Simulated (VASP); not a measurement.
# InCu3O3 (P4mm) in VASP: single point with PBE

Aim: the single point of InCu3O3 with PBE.

Everything below comes from runs of VASP 6.6.1. Logs are shortened: lines on timing, memory, paths and dates and some standing lists are left out, and cuts for length are marked.

### Step 1. The cell of the first run

Symmetry: P4mm, No. 99, tetragonal system. The conventional cell has a = 3.990 Å, b = 3.990 Å, c = 5.790 Å, α = 90.00°, β = 90.00°, γ = 90.00°. Within 2.9 Å of In (site symmetry 4mm) lie 5 O at 2.17 to 2.19 Å. Cu (site symmetry 2mm) has 3 O at 2.04 to 2.33 Å and 2 Cu at 2.68 Å within 2.7 Å. Within 2.7 Å of Cu (site symmetry 4mm) lie 4 O at 2.07 Å and 4 Cu at 2.68 Å. O (site symmetry 2mm) has 3 Cu at 2.07 to 2.33 Å and 2 In at 2.17 Å within 2.7 Å. O (site symmetry 4mm) has 4 Cu at 2.04 Å and 1 In at 2.19 Å within 2.7 Å.

The cell was generated, and may not be a known phase.

### Step 2. Single point, PBE, collinear spin

Contents of INCAR:

```
SYSTEM = InCu3O3
ALGO = Normal ; EDIFF = 1E-6
ENCUT = 600 ; GGA = PE
GGA_COMPAT = .False. ; ISIF = 2
ISMEAR = 0 ; ISPIN = 2
LASPH = .True. ; LCHARG = .True.
LELF = .True. ; LMAXMIX = 4
LORBIT = 11 ; LREAL = .False.
LVHAR = .True. ; LWAVE = .False.
MAGMOM = 0 1 1 1 0 0 0 ; NBANDS = 45
NELM = 200 ; PREC = Accurate
SIGMA = 0.1
```

Contents of KPOINTS:

```
k-points
0
Gamma
  4 4 4
  0 0 0
```

Contents of POSCAR:

```
InCu3O3
1.0
    3.9903578757      0.0000000000      0.0000000000
    0.0000000000      3.9903578757      0.0000000000
    0.0000000000      0.0000000000      5.7902265603
In Cu O
1 3 3
Direct
    0.5000000000      0.5000000000      0.9548940091
    0.0000000000      0.5000000000      0.5028782144
    0.5000000000      0.0000000000      0.5028782144
    0.0000000000      0.0000000000      0.1947722145
    0.0000000000      0.5000000000      0.1008573075
    0.5000000000      0.0000000000      0.1008573075
    0.5000000000      0.5000000000      0.5765965925
```

Potentials or basis: VASP PAW PBE potentials, release 64 (In_d, Cu, O).

On the command line:

```
$ cat potpaw_PBE.64/In_d/POTCAR potpaw_PBE.64/Cu/POTCAR potpaw_PBE.64/O/POTCAR > POTCAR
$ mpirun -np 1 vasp_std > vasp.out
```

OUTCAR:

```text
SYSTEM = InCu3O3
   EDIFF = 1E-6
   ENCUT = 600
   GGA = PE
   ISIF = 2
   ISMEAR = 0
   ISPIN = 2
   LASPH = .True.
   LORBIT = 11
   LREAL = .False.
   NELM = 200
   PREC = Accurate

 ion  position               nearest neighbor table
   1  0.500  0.500  0.955-   5 2.17   6 2.17   6 2.17   5 2.17   7 2.19   4 3.14   4 3.14   4 3.14
                             4 3.14   2 3.29   3 3.29   2 3.29   3 3.29
   2  0.000  0.500  0.503-   7 2.04   7 2.04   5 2.33   4 2.68   4 2.68   1 3.29   1 3.29
   3  0.500  0.000  0.503-   7 2.04   7 2.04   6 2.33   4 2.68   4 2.68   1 3.29   1 3.29
   4  0.000  0.000  0.195-   5 2.07   6 2.07   5 2.07   6 2.07   2 2.68   2 2.68   3 2.68   3 2.68
                             1 3.14   1 3.14   1 3.14   1 3.14
   5  0.000  0.500  0.101-   4 2.07   4 2.07   1 2.17   1 2.17   2 2.33
   6  0.500  0.000  0.101-   4 2.07   4 2.07   1 2.17   1 2.17   3 2.33
   7  0.500  0.500  0.577-   2 2.04   3 2.04   3 2.04   2 2.04   1 2.19

  LATTYP: Found a simple tetragonal cell.
 ALAT       =     3.9903578757
 C/A-ratio  =     1.4510544519

  Lattice vectors:

 A1 = (   3.9903578757,   0.0000000000,   0.0000000000)
 A2 = (   0.0000000000,   3.9903578757,   0.0000000000)
 A3 = (   0.0000000000,   0.0000000000,   5.7902265603)

Analysis of symmetry for initial positions (statically):
=====================================================================
 Subroutine PRICEL returns:
 Original cell was already a primitive cell.

 Routine SETGRP: Setting up the symmetry group for a
 simple tetragonal supercell.

 Subroutine GETGRP returns: Found  8 space group operations
 (whereof  8 operations were pure point group operations)
 out of a pool of 16 trial point group operations.

The static configuration has the point symmetry C_4v.

Analysis of symmetry for dynamics (positions and initial velocities):
=====================================================================
 Subroutine PRICEL returns:
 Original cell was already a primitive cell.

 Routine SETGRP: Setting up the symmetry group for a
 simple tetragonal supercell.

 Subroutine GETGRP returns: Found  8 space group operations
 (whereof  8 operations were pure point group operations)
 out of a pool of 16 trial point group operations.

The dynamic configuration has the point symmetry C_4v.

Analysis of structural, dynamic, and magnetic symmetry:
=====================================================================
 Subroutine PRICEL returns:
 Original cell was already a primitive cell.

 Routine SETGRP: Setting up the symmetry group for a
 simple tetragonal supercell.

 Subroutine GETGRP returns: Found  8 space group operations
 (whereof  8 operations were pure point group operations)
 out of a pool of 16 trial point group operations.

The overall configuration has the point symmetry C_4v.

 Subroutine INISYM returns: Found  8 space group operations
 (whereof  8 operations are pure point group operations),
 and found     1 'primitive' translations

----------------------------------------------------------------------------------------

                                     Primitive cell

  volume of cell :      92.1975

  direct lattice vectors                    reciprocal lattice vectors
     3.990357876  0.000000000  0.000000000     0.250604089  0.000000000  0.000000000
     0.000000000  3.990357876  0.000000000     0.000000000  0.250604089  0.000000000
     0.000000000  0.000000000  5.790226560     0.000000000  0.000000000  0.172704814

  length of vectors
     3.990357876  3.990357876  5.790226560     0.250604089  0.250604089  0.172704814

  position of ions in fractional coordinates (direct lattice)
     0.500000000  0.500000000  0.954894009
     0.000000000  0.500000000  0.502878214
     0.500000000  0.000000000  0.502878214
     0.000000000  0.000000000  0.194772214
     0.000000000  0.500000000  0.100857308
     0.500000000  0.000000000  0.100857308
     0.500000000  0.500000000  0.576596593

  ion indices of the primitive-cell ions
   primitive index   ion index
                 1           1
                 2           2
                 3           3
                 4           4
                 5           5
                 6           6
                 7           7

[... 50 lines left out ...]
   dimension x,y,z NGXF=    64 NGYF=   64 NGZF=   96
   ions per type =               1   3   3
   NGX,Y,Z   is equivalent  to a cutoff of  13.33, 13.33, 13.78 a.u.
   NGXF,Y,Z  is equivalent  to a cutoff of  26.66, 26.66, 27.56 a.u.
 SYSTEM =  InCu3O3
   PREC   = accura    normal or accurate (medium, high low for compatibility)
   ISTART =      0    job   : 0-new  1-cont  2-samecut
   ICHARG =      2    charge: 1-file 2-atom 10-const
   ISPIN  =      2    spin polarized calculation?
   LNONCOLLINEAR =      F non collinear calculations
   LSORBIT =      F    spin-orbit coupling
   LASPH  =      T    aspherical Exc in radial PAW
   ENCUT  =  600.0 eV  44.10 Ry    6.64 a.u.   7.97  7.97 11.56*2*pi/ulx,y,z
   NELM   =    200;   NELMIN=  2; NELMDL= -5     # of ELM steps
   EDIFF  = 0.1E-05   stopping-criterion for ELM
   LREAL  =      F    real-space projection
   EDIFFG = 0.1E-04   stopping-criterion for IOM
   NSW    =      0    number of steps for IOM
   IBRION =     -1    ionic relax: 0-MD 1-quasi-New 2-CG
   NFREE  =      0    steps in history (QN), initial steepest desc. (CG)
   ISIF   =      2    stress and relaxation
   ISYM   =      2    0-nonsym 1-usesym 2-fastsym
   POTIM  = 0.5000    time-step for ionic-motion
   TEBEG  =    0.0;   TEEND  =   0.0 temperature during run
   PSTRESS=    0.0 pullay stress
   NELECT =      64.0000    total number of electrons
   NUPDOWN=      -1.0000    fix difference up-down
   EMIN   =  10.00;   EMAX   =-10.00  energy-range for DOS
   EFERMI =   0.00;   METHOD = LEGACY
   ISMEAR =     0;   SIGMA  =   0.10  broadening in eV -4-tet -1-fermi 0-gaus
   EFERMI_NEDOS =   21; number of points for ismear=-14 and -15
   IALGO  =     38    algorithm
   IMIX   =      4    mixing-type and parameters
     AMIX     =   0.40;   BMIX     =  1.00
     AMIX_MAG =   1.60;   BMIX_MAG =  1.00
  volume/ion in A,a.u.               =      13.17        88.88
  Fermi-wavevector in a.u.,A,eV,Ry     =   1.449534  2.739222 28.587865  2.101149
  Thomas-Fermi vector in A             =   2.567250
   LORBIT       =     11    0 simple, 1 ext, 2 COOP (PROOUT), +10 PAW based schemes
   GGA     = PE    functional components
   LHFCALC =     F    Hartree Fock is set to
   AEXX    =    0.0000 exact exchange contribution
   IVDW    =     0    specifies the selected vdW correction
   LEPSILON=     F    determine dielectric tensor
   LRPA    =     F    only Hartree local field effects (RPA)
 spin polarized calculation
 Gauss-broadening in eV      SIGMA  =   0.10
  energy-cutoff  :      600.00
  volume of cell :       92.20
 maximum number of plane-waves:      3112
 NGX is ok and might be reduce to    32

 number of electron      64.0000046 magnetization       0.3324973

 Free energy of the ion-electron system (eV)
  ---------------------------------------------------
  ext. energy  EPLUGINS =         0.00000000
  ---------------------------------------------------
  free energy    TOTEN  =       -32.76388883 eV

  energy without entropy =      -32.74805791  energy(sigma->0) =      -32.75597337

 E-fermi :   5.7979     XC(G=0): -10.9367

 val. band max:        5.7913074444   @ k =   0.0000   0.0000   0.5000
 cond. band min:       5.8010299036   @ k =   0.2500   0.0000   0.2500
 fundamental gap:      0.0097224592
 Fermi energy:         5.7979129338

 spin component 1

 k-point     1 :       0.0000    0.0000    0.0000
  band No.  band energies     occupation
      1     -14.0313      1.00000
      2     -13.6613      1.00000
      3     -12.8969      1.00000
      4      -8.8130      1.00000
      5      -8.8130      1.00000
      6      -8.5973      1.00000
[... 835 lines left out ...]
     43      16.7646      0.00000
     44      16.8447      0.00000
 Fermi energy:         5.7979129338

 spin component 2

 k-point     1 :       0.0000    0.0000    0.0000
  band No.  band energies     occupation
      1     -14.0178      1.00000
      2     -13.5895      1.00000
      3     -12.8130      1.00000
      4      -8.8124      1.00000
      5      -8.8124      1.00000
      6      -8.5966      1.00000
[... 835 lines left out ...]
     43      16.7808      0.00000
     44      16.8491      0.00000
 [bands above 44 left out]

------------------------ aborting loop because EDIFF is reached ----------------------------------------

  FORCE on cell =-STRESS in cart. coord.  units (eV):
  Direction    XX          YY          ZZ          XY          YZ          ZX
  --------------------------------------------------------------------------------------
  -------------------------------------------------------------------------------------
  Total       -0.1127245     -0.1127245     -0.0488718      0.0000000      0.0000000     -0.0000000
  in kB       -1.9588876     -1.9588876     -0.8492778      0.0000000      0.0000000     -0.0000000
  external PRESSURE =      -1.5890176 kB  Pullay stress =       0.0000000 kB

 VOLUME and BASIS-vectors are now :
 -----------------------------------------------------------------------------
  energy-cutoff  :      600.00
  volume of cell :       92.20
      direct lattice vectors                 reciprocal lattice vectors
     3.990357876  0.000000000  0.000000000     0.250604089  0.000000000  0.000000000
     0.000000000  3.990357876  0.000000000     0.000000000  0.250604089  0.000000000
     0.000000000  0.000000000  5.790226560     0.000000000  0.000000000  0.172704814

 POSITION                                       TOTAL-FORCE (eV/Angst)
 -----------------------------------------------------------------------------------
      1.99518      1.99518      5.52905         0.000000      0.000000      0.040688
      0.00000      1.99518      2.91178         0.000000     -0.000000     -0.025995
      1.99518      0.00000      2.91178         0.000000      0.000000     -0.025995
      0.00000      0.00000      1.12778         0.000000      0.000000      0.036583
      0.00000      1.99518      0.58399         0.000000     -0.000000     -0.031392
      1.99518      0.00000      0.58399        -0.000000      0.000000     -0.031392
      1.99518      1.99518      3.33862         0.000000      0.000000      0.037503
 -----------------------------------------------------------------------------------
    total drift:                                0.000000      0.000000      0.001636

  FREE ENERGIE OF THE ION-ELECTRON SYSTEM (eV)
  ---------------------------------------------------
  free  energy   TOTEN  =       -32.7638888296 eV

  energy  without entropy=      -32.7480579118  energy(sigma->0) =      -32.75597337

 total charge

# of ion       s       p       d       tot
------------------------------------------
    1        0.680   0.606  10.028  11.314
    2        0.326   0.253   9.265   9.844
    3        0.326   0.253   9.265   9.844
    4        0.344   0.331   9.204   9.879
    5        1.573   3.390   0.000   4.962
    6        1.573   3.390   0.000   4.962
    7        1.562   3.369   0.000   4.931
--------------------------------------------------
tot          6.384  11.591  37.762  55.737

 magnetization (x)

# of ion       s       p       d       tot
------------------------------------------
    1       -0.001   0.000  -0.000  -0.001
    2        0.001  -0.000   0.003   0.003
    3        0.001  -0.000   0.003   0.003
    4       -0.002   0.003   0.203   0.204
    5        0.002   0.050   0.000   0.052
    6        0.002   0.050   0.000   0.052
    7        0.001   0.000   0.000   0.001
--------------------------------------------------
tot          0.004   0.103   0.208   0.315
```

Run time: 5.2 min. Hardware: 1 thread of Oxide Virtual Turin-like, shared host; peak memory 0.3 GiB.

What came out:

```yaml
Free_energy: -32.7639 eV
Pressure: -0.2 GPa
Largest_force: 0.041 eV/Å
Net_moment: 0.33 μB per cell
Site_moments: In -0.00; Cu +0.00, +0.20 (each value once); O +0.05, +0.00 (each value once) μB
Valence_electrons_inside_the_program's_atomic_spheres: In 11.31; Cu 9.84, 9.88 (each value once); O 4.96, 4.93 (each value once)
```

Forces on the atoms (eV/Å):
```
In   0.000  0.000  0.041
Cu   0.000  0.000 -0.026
Cu   0.000  0.000 -0.026
Cu   0.000  0.000  0.037
O    0.000  0.000 -0.031
O    0.000  0.000 -0.031
O    0.000  0.000  0.038
```

Stress tensor (GPa, compression positive):
```
-0.20  0.00  0.00
 0.00 -0.20  0.00
 0.00  0.00 -0.08
```

Levels at points of the mesh, in eV from the Fermi level:
Spin up:
```tsv
k point	band 29	band 30	band 31	band 32	band 33	band 34	band 35	band 36
(0.00, 0.00, 0.00)	-1.49	-1.26	-1.26	-1.20	-0.78	1.83	3.57	5.01
(0.50, 0.00, 0.00)	-1.29	-1.27	-1.27	-1.20	0.69	1.82	3.95	3.97
(0.50, 0.50, 0.00)	-1.62	-1.09	-1.09	0.10	0.32	3.11	3.80	3.80
(0.00, 0.00, 0.50)	-1.24	-1.24	-1.24	-0.99	-0.04	0.48	3.63	5.62
(0.50, 0.00, 0.50)	-1.31	-1.28	-1.25	-0.91	1.37	1.80	3.08	3.25
(0.50, 0.50, 0.50)	-1.43	-0.97	-0.97	-0.51	0.31	2.51	3.68	3.68
```
Spin down:
| k point | band 28 | band 29 | band 30 | band 31 | band 32 | band 33 | band 34 | band 35 | band 36 | band 37 |
| --- | --- | --- | --- | --- | --- | --- | --- | --- | --- | --- |
| (0.00, 0.00, 0.00) | -1.52 | -1.49 | -1.16 | -1.16 | -0.86 | -0.77 | 1.85 | 3.61 | 5.02 | 5.15 |
| (0.50, 0.00, 0.00) | -1.34 | -1.28 | -1.26 | -1.16 | -0.77 | 0.71 | 1.85 | 3.97 | 4.00 | 6.08 |
| (0.50, 0.50, 0.00) | -1.69 | -1.61 | -1.07 | -1.07 | 0.14 | 0.72 | 3.12 | 3.81 | 3.81 | 5.25 |
| (0.00, 0.00, 0.50) | -1.49 | -1.21 | -1.14 | -1.14 | -0.74 | -0.01 | 0.50 | 3.65 | 5.63 | 6.17 |
| (0.50, 0.00, 0.50) | -1.30 | -1.28 | -1.22 | -1.15 | -0.69 | 1.40 | 1.82 | 3.14 | 3.28 | 6.64 |
| (0.50, 0.50, 0.50) | -1.41 | -1.41 | -0.96 | -0.96 | -0.48 | 0.72 | 2.52 | 3.70 | 3.70 | 4.91 |

Caveat: the k points lie up to 0.39 Å⁻¹ apart; a moment this small can come from the mesh or the smearing; spin-orbit coupling is left out, which moves the levels of the heavy elements. With open d or f shells a metallic result of PBE can be an artefact of self-interaction; +U or a hybrid may open a gap.
